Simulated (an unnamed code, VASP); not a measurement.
## One calculation of SiNi2, two programs

```
Si Ni
1.0
     4.87473    0.00000    0.00000
     0.00000    3.66231    0.00000
     0.00000    0.00000    6.94019
Si Ni
4 8
Cartesian
  1.4196 2.7467 4.2562
  3.4552 0.9156 2.6840
  1.0178 0.9156 0.7861
  3.8569 2.7467 6.1541
  4.6702 2.7467 1.4394
  0.2045 0.9156 5.5008
  2.6419 0.9156 4.9095
  2.2328 2.7467 2.0307
  4.0392 2.7467 3.8891
  0.8355 0.9156 3.0511
  3.2728 0.9156 0.4190
  1.6019 2.7467 6.5212
```

Alike in both runs: functional LDA; k mesh 8 × 10 × 6; occupations gaussian, width 0.1 eV; no spin polarisation.

The unnamed code relaxed the structure, and its values are those at the end. VASP's run is a single point on that final structure, the one shown.

|  | VASP | unnamed code |
| --- | --- | --- |
| version | VASP 6.6.1 | unnamed code |
| potentials or method | VASP PAW LDA potentials, release 64 (Si, Ni) | scalar-relativistic, plane waves, PAW |
| plane-wave cutoff (eV) | 520 | 420 |
| valence electrons in the cell | 96 | 160 |

VASP gave:

```
gap on the k mesh at the Fermi level (eV) : none
pressure (GPa)                            : 0.4
rms of the force components (eV/Å)        : 0.007
```

Q: Which values does the unnamed code return?

A: gap on the k mesh at the Fermi level (eV): none; pressure (GPa): 0.0; rms of the force components (eV/Å): 0.002.

LDA's correlation is that of Perdew and Zunger in VASP and of Perdew and Wang (1992) in the unnamed code. A gap of «none» marks a metal or a gap that the smearing closes. VASP's potentials hold 96 valence electrons a cell and the unnamed code's 160, so a difference there can come from the potentials and not from the codes.

How long it took:

- unnamed code: 258 s of wall time on 4 threads of an Intel Xeon at 2.5 GHz (Skylake/Cascade Lake), started by `dft run input.yaml --threads 4 --pin off --max-ram 10240MiB --backend cpu --events-out ev --progress --plain --runs-dir out`.

Each time is that of a single run on a host shared with other jobs, which can slow it. The unnamed code's time covers its whole relaxation, of 6 steps. The unnamed code was a development build.
